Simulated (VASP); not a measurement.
Set up this calculation in VASP 6.6.1, as the native input.

| Item | Value |
| --- | --- |
| Task | relaxation of the atoms |
| Functional | PBE |
| Potentials or basis | VASP PAW PBE potentials, release 64 (Au) |
| Cutoff | 520 eV |
| k mesh | 12 × 12 × 1 |
| Occupations | fermi-dirac, width 0.05 eV |
| Spin | no spin polarisation |
| Dipole correction | yes |
| Further INCAR settings | ALGO = Normal; EDIFF = 1e-07; IBRION = 2; EDIFFG = -0.01; NSW = 60 |

The structure of Au lies in POSCAR:

```
Au
1.0
    2.9400990585      0.0000000000      0.0000000000
    0.0000000000      2.9400990585      0.0000000000
    0.0000000000      0.0000000000     21.3159000000
Au
5
Direct
    0.0000000000      0.0000000000      0.3049377245
    0.5000000000      0.5000000000      0.4024688619
    0.0000000000      0.0000000000      0.5000000000
    0.5000000000      0.5000000000      0.5975311381
    0.0000000000      0.0000000000      0.6950622755
```

These files were run (other wordings do the same):

INCAR

```
PREC     = Accurate       # precision mode
ENCUT    = 520            # plane-wave cutoff, eV
EDIFF    = 1E-7           # SCF threshold, eV
ISMEAR   = -1             # smearing method
SIGMA    = 0.05           # smearing width, eV
LREAL    = F              # projectors in reciprocal space
LASPH    = T              # aspherical terms in the spheres
NELM     = 100            # most SCF steps
ALGO     = Normal         # electronic algorithm
ISIF     = 2              # what is computed and relaxed
LWAVE    = F              # write WAVECAR
LCHARG   = F              # write CHGCAR
LDIPOL   = T            
IDIPOL   = 3            
DIPOL    = 0.5 0.5 0.500
GGA      = PE             # functional
IBRION   = 2              # ionic algorithm
NSW      = 60             # ionic steps
EDIFFG   = -0.01          # ionic threshold
KPAR     = 2
```

KPOINTS

```
Automatic mesh
0
Gamma
  12 12 1
```

Potentials or basis: VASP PAW PBE potentials, release 64 (Au).

Launch:

```console
$ cat potpaw_PBE.64/Au/POTCAR > POTCAR
$ mpirun -np 2 vasp_std > vasp.out
```

It gave:

- Energy gained by relaxing: 0.8 meV/atom
- Ionic steps: 7
- Band gap on the k mesh: zero (an odd number of electrons rules out a gap without spin polarisation)

Caveat: spin-orbit coupling is left out, which moves the levels of the heavy elements.

Run time: 4.8 min on 2 MPI ranks on Intel(R) Xeon(R) Platinum 8559C (Emerald Rapids), on a shared host, peak memory 0.36 GiB a rank.
